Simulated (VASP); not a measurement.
**K2Pt: single point with LDA**

K2Pt:

```
K Pt
1.0
     0.00000    3.66802    3.89491
     3.66802    0.00000    3.89491
     3.66802    3.66802    0.00000
K Pt
2 1
Direct
  0.75000 0.75000 0.75000
  0.25000 0.25000 0.25000
  0.00000 0.00000 0.00000
```

This cell differs from its parent crystal: strain -0.030 along x and y, +0.030 along z.

| Item | Value |
| --- | --- |
| Program | VASP 6.6.1 |
| Task | single point |
| Functional | LDA |
| Potentials or basis | VASP PAW LDA potentials, release 64 (K_sv, Pt) |
| Cutoff | 500 eV |
| k mesh | 6 × 6 × 6 |
| Occupations | gaussian, width 0.05 eV |
| Spin | no spin polarisation |
| Dipole correction | no |
| Further INCAR settings | ALGO = Normal; EDIFF = 1e-06; NBANDS = 21 |

- Pressure: -1.4 GPa
- Band gap on the k mesh: 1.35 eV (least direct gap 1.38 eV)

Stress tensor (GPa, compression positive):
```
-0.96  0.00  0.00
 0.00 -0.96  0.00
 0.00  0.00 -2.31
```

Levels at points of the mesh, in eV from the valence-band top:
| k point | band 12 | band 13 | band 14 | band 15 | band 16 | band 17 |
| --- | --- | --- | --- | --- | --- | --- |
| (0.00, 0.00, 0.00) | -0.09 | -0.09 | -0.07 | 3.34 | 3.57 | 3.57 |
| (0.50, 0.00, 0.00) | -0.15 | -0.12 | -0.06 | 1.35 | 4.03 | 4.35 |
| (0.50, 0.50, 0.00) | -0.13 | -0.13 | 0.00 | 1.38 | 3.77 | 4.45 |
| (0.50, 0.00, 0.50) | -0.09 | -0.04 | -0.03 | 1.63 | 3.81 | 4.13 |

Run time: 80 s on 1 thread of Intel Xeon 8481C, on a shared host, peak memory 0.23 GiB.

Caveat: the cell differs from its parent crystal (strain -0.030 along x and y, +0.030 along z); spin-orbit coupling is left out, which moves the levels of the heavy elements. A k mesh can miss the band edges.
